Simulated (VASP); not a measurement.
# MgO: single point with PBE

Crystal: MgO.

```
Mg O
1.0
     3.47690    0.00000    0.00000
    -1.73845    3.01108    0.00000
     0.00000    0.00000    4.07970
Mg O
2 2
Direct
  0.66667 0.33333 0.75000
  0.33333 0.66667 0.25000
  0.66667 0.33333 0.25000
  0.33333 0.66667 0.75000
```

```
Program                : VASP 6.6.1
Task                   : single point
Functional             : PBE
Potentials or basis    : VASP PAW PBE potentials, release 64 (Mg, O)
Cutoff                 : 600 eV
k mesh                 : 9 × 9 × 6
Occupations            : gaussian, width 0.05 eV
Spin                   : no spin polarisation
Dipole correction      : no
Further INCAR settings : ALGO = Normal; EDIFF = 1e-06; NBANDS = 16
```

```
Pressure               : 8.6 GPa
Band gap on the k mesh : 3.61 eV
```

Stress tensor (GPa, compression positive):
```
 6.52  0.00  0.00
 0.00  6.52  0.00
 0.00  0.00 12.70
```

Levels at points of the mesh, in eV from the valence-band top:
| k point | band 5 | band 6 | band 7 | band 8 | band 9 | band 10 | band 11 | band 12 |
| --- | --- | --- | --- | --- | --- | --- | --- | --- |
| (0.00, 0.00, 0.00) | -1.80 | -0.79 | -0.79 | 0.00 | 3.61 | 9.84 | 12.64 | 12.64 |
| (0.00, 0.00, 0.50) | -1.32 | -1.32 | -1.32 | -1.32 | 6.67 | 6.67 | 12.99 | 12.99 |

Run time: 34 s on 1 thread of Intel Xeon 8259CL, with other jobs on the host, peak memory 0.19 GiB.

Caveat: the stress differs along the axes, from 7 to 13 GPa.
